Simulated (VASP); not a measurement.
InP: single point with PBE0

Crystal: InP.

```
CELL_PARAMETERS angstrom
0.00000 2.93050 2.93050
2.93050 0.00000 2.93050
2.93050 2.93050 0.00000
ATOMIC_POSITIONS crystal
In 0.00000 0.00000 0.00000
P 0.75000 0.75000 0.75000
```

```yaml
Program: VASP 6.6.1
Task: single point
Functional: PBE0
Potentials_or_basis: VASP PAW PBE potentials, release 64 (In_d, P)
Cutoff: 520 eV
k_mesh: 5 × 5 × 5
Occupations: fermi-dirac, width 0.05 eV
Spin: no spin polarisation
Dipole_correction: no
Grid_for_exact_exchange_PRECFOCK: Normal
Further_INCAR_settings: ALGO = Normal; EDIFF = 1e-06; NBANDS = 16
Share_of_exact_exchange: 0.25
```

```json
{
  "Pressure": "1.1 GPa",
  "Band gap on the k mesh": "2.18 eV"
}
```

Levels at points of the mesh, in eV from the valence-band top:
```
           k point  band 7  band 8  band 9  band 10  band 11  band 12
(0.00, 0.00, 0.00)    0.00    0.00    0.00     2.18     5.63     5.63
```

Wall time 8.8 min on 1 thread of Intel(R) Xeon(R) 6975P-C (Granite Rapids), on a shared host, peak memory 0.19 GiB.

Caveat: the PAW data sets were made with another functional, which shifts forces and pressure a little; spin-orbit coupling is left out, which moves the levels of the heavy elements.
